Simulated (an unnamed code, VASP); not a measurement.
## C: VASP beside the unnamed code

```
C
1.0
     4.46871    0.00000    0.00000
     0.00000    3.28101    0.00000
     0.00000    0.00000    4.58644
C
12
Direct
  0.29616 0.08041 0.06519
  0.70384 0.91959 0.56519
  0.79616 0.91959 0.06519
  0.20384 0.08041 0.56519
  0.99879 0.74065 0.62394
  0.00121 0.25935 0.12394
  0.49879 0.25935 0.62394
  0.50121 0.74065 0.12394
  0.47507 0.38412 0.93027
  0.52493 0.61588 0.43027
  0.97507 0.61588 0.93027
  0.02493 0.38412 0.43027
```

Alike in both runs: task single point; functional PBE; k mesh 4 × 6 × 4; occupations gaussian, width 0.1 eV; no spin polarisation.

|  | VASP | unnamed code |
| --- | --- | --- |
| version | VASP 6.6.1 | unnamed code |
| potentials or method | VASP PAW PBE potentials, release 64 (C) | scalar-relativistic, plane waves, PAW |
| plane-wave cutoff (eV) | 520 | 420 |
| valence electrons in the cell | 48 | 48 |

The unnamed code gave:

| Quantity | Value |
| --- | --- |
| gap on the k mesh at the Fermi level (eV) | none |
| rms of the force components (eV/Å) | 0.302 |

Problem. What did VASP give for the same quantities?

Solution. gap on the k mesh at the Fermi level (eV): none; rms of the force components (eV/Å): 0.311.

Atom by atom the forces differ by 0.020 eV/Å (rms over components). A gap of «none» marks a metal or a gap that the smearing closes.

Run times:

- unnamed code: 6.8 s of wall time on 1 thread of an Arm Neoverse V1, started by `dft run input.yaml --threads 1 --pin off --max-ram 2560MiB --backend cpu --events-out ev --progress --plain --runs-dir out`.

Each run was timed once on a shared host, so it is rough. A run may also have computed things that aren't shown. The unnamed code was a development build.
